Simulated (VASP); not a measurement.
A run of VASP 6.6.1 is set up as follows.

The input INCAR:

```
PREC = Accurate ; ENCUT = 520
EDIFF = 1E-6 ; ISMEAR = 0
SIGMA = 0.15 ; LREAL = False
LASPH = True ; NELM = 60
ALGO = Normal ; ISIF = 2
LWAVE = False ; LCHARG = False
GGA = PS ; NBANDS = 20
```

The input KPOINTS:

```
regular mesh
0
Gamma
  18 18 10
```

File POSCAR:

```
Ta2N
1.0
    3.0369655970      0.0000000000      0.0000000000
   -1.5184827985      2.6300893574      0.0000000000
    0.0000000000      0.0000000000      5.0550292362
Ta N
2 1
Direct
    0.6666666667      0.3333333333      0.7463700642
    0.3333333333      0.6666666667      0.2536299358
    0.0000000000      0.0000000000      0.0000000000
```

Potentials or basis: VASP PAW PBE potentials, release 64 (Ta_pv, N).

Command:

```console
$ cat potpaw_PBE.64/Ta_pv/POTCAR potpaw_PBE.64/N/POTCAR > POTCAR
$ mpirun -np 1 vasp_std > vasp.out
```

(1) Estimate the pressure.

(2) Estimate the band gap on the k mesh.

(3) Estimate the largest force.

## Answers

(1) -4.9 GPa.

(2) zero (an odd number of electrons rules out a gap without spin polarisation).

(3) 0.353 eV/Å.

Caveat: the stress differs along the axes, from -13 to -1 GPa; the PAW data sets were made with another functional, which shifts forces and pressure a little; spin-orbit coupling is left out, which moves the levels of the heavy elements.

Time and hardware: the PBEsol single point behind this (3 atoms in its input) took 2.6 min of wall time on one MPI rank of AMD EPYC 9R45 (Zen 5). The host was shared with other jobs, which can slow a run.
